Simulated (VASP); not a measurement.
# ZnH2I4 (I4/mmm) in VASP: a series of runs

ZnH2I4 is run at these levels: PBE; tasks: single point, relaxation of cell and atoms.

Program: VASP 6.6.1. These are calculated values, not measurements. Logs are shortened: lines on timing, memory, paths and dates and some standing lists are left out, and cuts for length are marked.

**1. The cell of the first run**

It takes space group I4/mmm (No. 139, tetragonal). The conventional cell has a = 5.471 Å, b = 5.471 Å, c = 17.883 Å, α = 90.00°, β = 90.00°, γ = 90.00°. Within 3.7 Å of Zn (site symmetry 4/mmm) lie 6 I at 2.74 to 3.60 Å. H (site symmetry 4mm) has 1 I at 1.62 Å within 2.2 Å. Within 3.6 Å of I (site symmetry mmm) lie 2 Zn at 2.74 Å. I (site symmetry 4mm) has 1 H at 1.62 Å within 2.2 Å.

The cell was generated, and may not be a known phase.

**2. Single point, PBE**

INCAR reads:

```
SYSTEM = ZnH2I4
ALGO = Normal
EDIFF = 1E-6
ENCUT = 520
GGA = PE
ISIF = 2
ISMEAR = 0
LASPH = .True.
LCHARG = .True.
LELF = .True.
LREAL = .False.
LVHAR = .True.
LWAVE = .False.
NBANDS = 30
NELM = 80
PREC = Accurate
SIGMA = 0.15
```

KPOINTS reads:

```
k-points
0
Gamma
  4 4 4
  0 0 0
```

POSCAR reads:

```
ZnH2I4
1.0
   -2.7354581279      2.7354581279      8.9414544899
    2.7354581279     -2.7354581279      8.9414544899
    2.7354581279      2.7354581279     -8.9414544899
Zn H I
1 2 4
Direct
    0.0000000000      0.0000000000      0.0000000000
    0.2922620989      0.2922620989      0.0000000000
    0.7077379011      0.7077379011      0.0000000000
    0.5000000000      0.0000000000      0.5000000000
    0.0000000000      0.5000000000      0.5000000000
    0.7985646207      0.7985646207      0.0000000000
    0.2014353793      0.2014353793      0.0000000000
```

Potentials or basis: VASP PAW PBE potentials, release 64 (Zn, H, I).

Launch:

```sh
$ cat potpaw_PBE.64/Zn/POTCAR potpaw_PBE.64/H/POTCAR potpaw_PBE.64/I/POTCAR > POTCAR
$ mpirun -np 1 vasp_std > vasp.out
```

OUTCAR:

```text
SYSTEM = ZnH2I4
   EDIFF = 1E-6
   ENCUT = 520
   GGA = PE
   ISIF = 2
   ISMEAR = 0
   LASPH = .True.
   LREAL = .False.
   NELM = 80
   PREC = Accurate

 ion  position               nearest neighbor table
   1  0.000  0.000  0.000-   4 2.74   5 2.74   5 2.74   4 2.74
   2  0.292  0.292  0.000-   7 1.62
   3  0.708  0.708  0.000-   6 1.62
   4  0.500  0.000  0.500-   1 2.74   1 2.74
   5  0.000  0.500  0.500-   1 2.74   1 2.74
   6  0.799  0.799  0.000-   3 1.62
   7  0.201  0.201  0.000-   2 1.62

  LATTYP: Found a body centered tetragonal cell.
 ALAT       =     5.4709162558
 C/A-ratio  =     3.2687228507

  Lattice vectors:

 A1 = (  -2.7354581279,   2.7354581279,   8.9414544899)
 A2 = (   2.7354581279,  -2.7354581279,   8.9414544899)
 A3 = (   2.7354581279,   2.7354581279,  -8.9414544899)

Analysis of symmetry for initial positions (statically):
=====================================================================
 Subroutine PRICEL returns:
 Original cell was already a primitive cell.

 Routine SETGRP: Setting up the symmetry group for a
 body centered tetragonal supercell.

 Subroutine GETGRP returns: Found 16 space group operations
 (whereof 16 operations were pure point group operations)
 out of a pool of 16 trial point group operations.

The static configuration has the point symmetry D_4h.

Analysis of symmetry for dynamics (positions and initial velocities):
=====================================================================
 Subroutine PRICEL returns:
 Original cell was already a primitive cell.

 Routine SETGRP: Setting up the symmetry group for a
 body centered tetragonal supercell.

 Subroutine GETGRP returns: Found 16 space group operations
 (whereof 16 operations were pure point group operations)
 out of a pool of 16 trial point group operations.

The dynamic configuration has the point symmetry D_4h.

 Subroutine INISYM returns: Found 16 space group operations
 (whereof 16 operations are pure point group operations),
 and found     1 'primitive' translations

----------------------------------------------------------------------------------------

                                     Primitive cell

  volume of cell :     267.6260

  direct lattice vectors                    reciprocal lattice vectors
    -2.735458128  2.735458128  8.941454490     0.000000000  0.182784739  0.055919314
     2.735458128 -2.735458128  8.941454490     0.182784739  0.000000000  0.055919314
     2.735458128  2.735458128 -8.941454490     0.182784739  0.182784739  0.000000000

  length of vectors
     9.742436591  9.742436591  9.742436591     0.191147144  0.191147144  0.258496657

  position of ions in fractional coordinates (direct lattice)
     0.000000000  0.000000000  0.000000000
     0.292262099  0.292262099  0.000000000
     0.707737901  0.707737901  0.000000000
     0.500000000  0.000000000  0.500000000
     0.000000000  0.500000000  0.500000000
     0.798564621  0.798564621  0.000000000
     0.201435379  0.201435379  0.000000000

  ion indices of the primitive-cell ions
   primitive index   ion index
                 1           1
                 2           2
                 3           3
                 4           4
                 5           5
                 6           6
                 7           7

----------------------------------------------------------------------------------------

 KPOINTS: k-points

Automatic generation of k-mesh.
 Grid dimensions read from file:
 generate k-points for:    4    4    4

 Generating k-lattice:

  Cartesian coordinates                     Fractional coordinates (reciprocal lattice)
     0.000000000  0.045696185  0.013979828     0.250000000 -0.000000000  0.000000000
     0.045696185  0.000000000  0.013979828    -0.000000000  0.250000000  0.000000000
     0.045696185  0.045696185  0.000000000     0.000000000  0.000000000  0.250000000

  Length of vectors
     0.047786786  0.047786786  0.064624164

  Shift w.r.t. Gamma in fractional coordinates (k-lattice)
     0.000000000  0.000000000  0.000000000

 Subroutine IBZKPT returns following result:
 ===========================================

 Found     13 irreducible k-points:

 Following reciprocal coordinates:
            Coordinates               Weight
  0.000000  0.000000  0.000000      1.000000
  0.250000 -0.000000  0.000000      8.000000
  0.500000 -0.000000  0.000000      4.000000
  0.250000  0.250000  0.000000      8.000000
  0.500000  0.250000  0.000000     16.000000
 -0.250000  0.250000  0.000000      4.000000
  0.500000  0.500000  0.000000      2.000000
  0.250000  0.250000  0.250000      2.000000
 -0.250000  0.250000  0.250000      4.000000
  0.500000  0.500000  0.250000      4.000000
 -0.250000  0.500000  0.250000      8.000000
 -0.250000 -0.250000  0.250000      2.000000
  0.500000  0.500000  0.500000      1.000000
   k-points           NKPTS =     13   k-points in BZ     NKDIM =     13   number of bands    NBANDS=     30
   number of dos      NEDOS =    301   number of ions     NIONS =      7
   total plane-waves  NPLWV = 373248
   dimension x,y,z NGX =    72 NGY =   72 NGZ =   72
   dimension x,y,z NGXF=   144 NGYF=  144 NGZF=  144
   ions per type =               1   2   4
   NGX,Y,Z   is equivalent  to a cutoff of  12.29, 12.29, 12.29 a.u.
   NGXF,Y,Z  is equivalent  to a cutoff of  24.57, 24.57, 24.57 a.u.
 SYSTEM =  ZnH2I4
   PREC   = accura    normal or accurate (medium, high low for compatibility)
   ISTART =      0    job   : 0-new  1-cont  2-samecut
   ICHARG =      2    charge: 1-file 2-atom 10-const
   ISPIN  =      1    spin polarized calculation?
   LNONCOLLINEAR =      F non collinear calculations
   LSORBIT =      F    spin-orbit coupling
   LASPH  =      T    aspherical Exc in radial PAW
   ENCUT  =  520.0 eV  38.22 Ry    6.18 a.u.  18.11 18.11 18.11*2*pi/ulx,y,z
   NELM   =     80;   NELMIN=  2; NELMDL= -5     # of ELM steps
   EDIFF  = 0.1E-05   stopping-criterion for ELM
   LREAL  =      F    real-space projection
   EDIFFG = 0.1E-04   stopping-criterion for IOM
   NSW    =      0    number of steps for IOM
   IBRION =     -1    ionic relax: 0-MD 1-quasi-New 2-CG
   NFREE  =      0    steps in history (QN), initial steepest desc. (CG)
   ISIF   =      2    stress and relaxation
   ISYM   =      2    0-nonsym 1-usesym 2-fastsym
   POTIM  = 0.5000    time-step for ionic-motion
   TEBEG  =    0.0;   TEEND  =   0.0 temperature during run
   PSTRESS=    0.0 pullay stress
   NELECT =      42.0000    total number of electrons
   NUPDOWN=      -1.0000    fix difference up-down
   EMIN   =  10.00;   EMAX   =-10.00  energy-range for DOS
   EFERMI =   0.00;   METHOD = LEGACY
   ISMEAR =     0;   SIGMA  =   0.15  broadening in eV -4-tet -1-fermi 0-gaus
   EFERMI_NEDOS =   21; number of points for ismear=-14 and -15
   IALGO  =     38    algorithm
   IMIX   =      4    mixing-type and parameters
     AMIX     =   0.40;   BMIX     =  1.00
     AMIX_MAG =   1.60;   BMIX_MAG =  1.00
  volume/ion in A,a.u.               =      38.23       258.00
  Fermi-wavevector in a.u.,A,eV,Ry     =   0.883043  1.668709 10.609345  0.779765
  Thomas-Fermi vector in A             =   2.003756
   LORBIT       =      0    0 simple, 1 ext, 2 COOP (PROOUT), +10 PAW based schemes
   GGA     = PE    functional components
   LHFCALC =     F    Hartree Fock is set to
   AEXX    =    0.0000 exact exchange contribution
   IVDW    =     0    specifies the selected vdW correction
   LEPSILON=     F    determine dielectric tensor
   LRPA    =     F    only Hartree local field effects (RPA)
 non-spin polarized calculation
 Gauss-broadening in eV      SIGMA  =   0.15
  energy-cutoff  :      520.00
  volume of cell :      267.63
 maximum number of plane-waves:      7262
   NGX = 37   NGY = 37   NGZ = 37

 number of electron      42.0000008 magnetization

 Free energy of the ion-electron system (eV)
  ---------------------------------------------------
  ext. energy  EPLUGINS =         0.00000000
  ---------------------------------------------------
  free energy    TOTEN  =       -14.08875326 eV

  energy without entropy =      -14.08744938  energy(sigma->0) =      -14.08810132

 E-fermi :   0.1528     XC(G=0):  -6.8719

 val. band max:       -0.1350054461   @ k =  -0.2500   0.2500   0.0000
 cond. band min:       0.3762091045   @ k =   0.2500   0.2500   0.2500
 fundamental gap:      0.5112145506
 Fermi energy:         0.1527734950

 k-point     1 :       0.0000    0.0000    0.0000
  band No.  band energies     occupation
      1     -12.3470      2.00000
      2     -12.1149      2.00000
      3     -11.8160      2.00000
      4     -11.4254      2.00000
      5      -6.8718      2.00000
      6      -6.8718      2.00000
[... 22 lines left out ...]
     29       6.6717      0.00000
     30       6.7080      0.00000

 k-point     2 :       0.2500   -0.0000    0.0000
  band No.  band energies     occupation
      1     -12.2176      2.00000
      2     -12.0575      2.00000
      3     -11.8610      2.00000
      4     -11.5296      2.00000
      5      -6.9565      2.00000
      6      -6.8817      2.00000
[... 22 lines left out ...]
     29       7.0918      0.00000
     30       7.3397      0.00000

 k-point     3 :       0.5000   -0.0000    0.0000
  band No.  band energies     occupation
      1     -12.0197      2.00000
      2     -11.9823      2.00000
      3     -11.8655      2.00000
      4     -11.7611      2.00000
      5      -7.1411      2.00000
      6      -6.8915      2.00000
[... 319 lines left out ...]
     29       6.5698      0.00000
     30       6.5998      0.00000

 k-point    13 :       0.5000    0.5000    0.5000
  band No.  band energies     occupation
      1     -12.3200      2.00000
      2     -12.1565      2.00000
      3     -11.8025      2.00000
      4     -11.4254      2.00000
      5      -6.8718      2.00000
      6      -6.8718      2.00000
[... 22 lines left out ...]
     29       6.4643      0.00000
     30       6.4643      0.00000

------------------------ aborting loop because EDIFF is reached ----------------------------------------

  FORCE on cell =-STRESS in cart. coord.  units (eV):
  Direction    XX          YY          ZZ          XY          YZ          ZX
  --------------------------------------------------------------------------------------
  -------------------------------------------------------------------------------------
  Total        0.9230414      0.9230414      1.2042326      0.0000000      0.0000000     -0.0000000
  in kB        5.5259053      5.5259053      7.2092928      0.0000000      0.0000000     -0.0000000
  external PRESSURE =       6.0870345 kB  Pullay stress =       0.0000000 kB

 VOLUME and BASIS-vectors are now :
 -----------------------------------------------------------------------------
  energy-cutoff  :      520.00
  volume of cell :      267.63
      direct lattice vectors                 reciprocal lattice vectors
    -2.735458128  2.735458128  8.941454490     0.000000000  0.182784739  0.055919314
     2.735458128 -2.735458128  8.941454490     0.182784739  0.000000000  0.055919314
     2.735458128  2.735458128 -8.941454490     0.182784739  0.182784739  0.000000000

 POSITION                                       TOTAL-FORCE (eV/Angst)
 -----------------------------------------------------------------------------------
      0.00000      0.00000      0.00000         0.000000      0.000000      0.000000
      0.00000      0.00000      5.22650        -0.000000     -0.000000      0.030257
      0.00000      0.00000     12.65641        -0.000000     -0.000000     -0.030257
      0.00000      2.73546      0.00000         0.000000      0.000000      0.000000
      2.73546      0.00000      0.00000         0.000000      0.000000      0.000000
      0.00000      0.00000     14.28066        -0.000000     -0.000000      0.074627
      0.00000      0.00000      3.60225         0.000000      0.000000     -0.074627
 -----------------------------------------------------------------------------------
    total drift:                                0.000000      0.000000      0.000000

  FREE ENERGIE OF THE ION-ELECTRON SYSTEM (eV)
  ---------------------------------------------------
  free  energy   TOTEN  =       -14.0887532644 eV

  energy  without entropy=      -14.0874493800  energy(sigma->0) =      -14.08810132
```

Run time: 2.6 min. Hardware: 1 thread of Intel Xeon 6975P-C (Granite Rapids), shared host; peak memory 0.73 GiB.

What came out:

| Item | Value |
| --- | --- |
| Free energy | -14.0888 eV |
| Pressure | 0.6 GPa |
| Largest force | 0.075 eV/Å |
| Band gap on the k mesh | zero (bands 21 and 22 overlap by 0.73 eV) |

Forces in eV/Å, atoms in the order of the input:
```
Zn   0.000  0.000  0.000
H    0.000  0.000  0.030
H    0.000  0.000 -0.030
I    0.000  0.000  0.000
I    0.000  0.000  0.000
I    0.000  0.000  0.075
I    0.000  0.000 -0.075
```

Stress tensor (GPa, compression positive):
```
0.55 0.00 0.00
0.00 0.55 0.00
0.00 0.00 0.72
```

Caveat: spin-orbit coupling is left out, which moves the levels of the heavy elements.

**3. Relaxation of cell and atoms, PBE**

This run uses another cell than the first one, of 25.52 Å³/atom.

INCAR reads:

```
SYSTEM = ZnH2I4
PREC = Accurate
ENCUT = 600
EDIFF = 1E-6
ISMEAR = 0
SIGMA = 0.15
LREAL = .FALSE.
LASPH = .TRUE.
NELM = 60
ALGO = Normal
ISIF = 3
LWAVE = .FALSE.
LCHARG = .FALSE.
GGA = PE
IBRION = 2
NSW = 36
EDIFFG = -0.08
```

KPOINTS reads:

```
regular mesh
0
G
  4 4 4
  0 0 0
```

POSCAR reads:

```
ZnH2I4
1.0
   -2.3902666400      2.3902666400      7.8182440000
    2.3902666400     -2.3902666400      7.8182440000
    2.3902666400      2.3902666400     -7.8182440000
Zn H I
1 2 4
Direct
    0.0000000000      0.0000000000      0.0000000000
    0.3550028500      0.3550028500      0.0000000000
    0.6449971500      0.6449971500      0.0000000000
    0.5000000000      0.0000000000      0.5000000000
    0.0000000000      0.5000000000      0.5000000000
    0.8502202000      0.8502202000      0.0000000000
    0.1497798000      0.1497798000      0.0000000000
```

Potentials or basis: VASP PAW PBE potentials, release 64 (Zn, H, I).

Launch:

```sh
$ cat potpaw_PBE.64/Zn/POTCAR potpaw_PBE.64/H/POTCAR potpaw_PBE.64/I/POTCAR > POTCAR
$ mpirun -np 1 vasp_std > vasp.out
```

It took 55 min on 1 thread of Intel Xeon 6975P-C (Granite Rapids), shared host; peak memory 0.82 GiB.

The run converged. Its results:

* Free energy: -13.9163 eV
* Relaxed volume: 35.06 Å³/atom
* Relaxed cell: a = 8.712 Å, b = 8.712 Å, c = 8.712 Å, α = 142.31°, β = 142.31°, γ = 54.36°
* Space group after relaxing (to 0.1 Å): I4/mmm (No. 139)
* Energy gained by relaxing: 1370.1 meV/atom
* Ionic steps: 31
* Pressure after relaxing: 0.0 GPa
* Largest force after relaxing: 0.077 eV/Å
* Band gap on the k mesh: zero (bands 21 and 22 overlap by 0.27 eV)

Forces in eV/Å, atoms in the order of the input:
```
Zn   0.000  0.000  0.000
H    0.000  0.000 -0.077
H    0.000  0.000  0.077
I    0.000  0.000  0.000
I    0.000  0.000  0.000
I    0.000  0.000 -0.038
I    0.000  0.000  0.038
```

Stress tensor (GPa, compression positive):
```
-0.06  0.00  0.00
 0.00 -0.06  0.00
 0.00  0.00  0.26
```

The path:
```tsv
step	energy change (eV)	largest force (eV/Å)	pressure (GPa)	volume (Å³)
1	0.0000	4.8266	18.05	178.67
2	-3.6766	0.3536	-1.03	263.77
3	-3.6989	0.3341	-0.13	250.91
4	-3.7016	0.3392	-0.37	254.16
5	-3.9383	0.4982	-0.60	253.27
6	-4.5489	1.8336	-0.40	248.66
7	-3.1050	10.7095	7.60	229.45
8	-4.5605	2.8563	0.46	245.77
9	-4.5662	3.4796	0.92	244.14
10	-4.6303	3.6346	0.92	244.27
11	-4.8333	4.1375	0.93	244.51
12	-5.2726	5.1614	1.20	244.39
13	-5.7841	6.4650	3.40	241.65
14	-5.9638	5.9352	3.45	242.55
15	-6.0730	3.3408	4.32	245.00
16	-6.1190	4.6006	3.85	244.08
17	-6.3150	4.3109	3.42	245.13
18	-6.8210	3.5854	2.25	248.23
19	-7.5391	2.6425	0.47	254.32
20	-8.2480	1.9419	-1.64	265.99
21	-8.5497	2.0868	-3.07	287.35
22	-8.9885	1.2673	-2.38	278.77
23	-9.2401	0.7211	-0.90	267.58
24	-9.3848	0.5999	-0.68	260.07
25	-9.5666	0.3729	0.19	244.21
26	-9.5741	0.3245	0.64	238.83
27	-9.5755	0.3364	0.51	240.23
28	-9.5811	0.3335	-0.10	243.65
29	-9.5846	0.0983	0.12	242.31
30	-9.5862	0.0934	0.11	243.10
31	-9.5906	0.0769	0.05	245.45
```

Final structure:
```xyz
7
Lattice="-2.8139 2.8139 7.7498 2.8139 -2.8139 7.7498 2.8139 2.8139 -7.7498" Properties=species:S:1:pos:R:3 pbc="T T T"
Zn    0.0000    0.0000    0.0000
H     0.0000    0.0000    5.2108
H     0.0000    0.0000   10.2888
I     0.0000    2.8139    0.0000
I     2.8139    0.0000    0.0000
I     0.0000    0.0000   11.9233
I     0.0000    0.0000    3.5764
```

Levels at points of the mesh, in eV from the Fermi level:
```tsv
k point	band 17	band 18	band 19	band 20	band 21	band 22	band 23	band 24	band 25
(0.00, 0.00, 0.00)	-1.43	-1.07	-0.83	-0.83	-0.27	-0.27	3.17	3.20	5.23
(0.50, 0.00, 0.00)	-1.45	-1.26	-1.18	-1.17	-1.00	1.97	2.76	4.01	4.69
(0.50, 0.50, 0.00)	-1.16	-0.66	-0.10	-0.05	-0.04	2.05	3.23	4.05	4.13
(0.50, 0.50, 0.50)	-1.49	-1.06	-0.81	-0.81	-0.32	-0.32	3.24	4.02	5.61
```

Caveat: the volume moved by over 15 % at a fixed basis, so the end points are rough; semilocal functionals underestimate gaps, and a narrow one can read as zero; spin-orbit coupling is left out, which moves the levels of the heavy elements; the relaxation stopped at a loose force limit of 0.08 eV/Å, so its end isn't a converged minimum.

The gap in the log of VASP goes by the Fermi energy; the results here count the filled bands.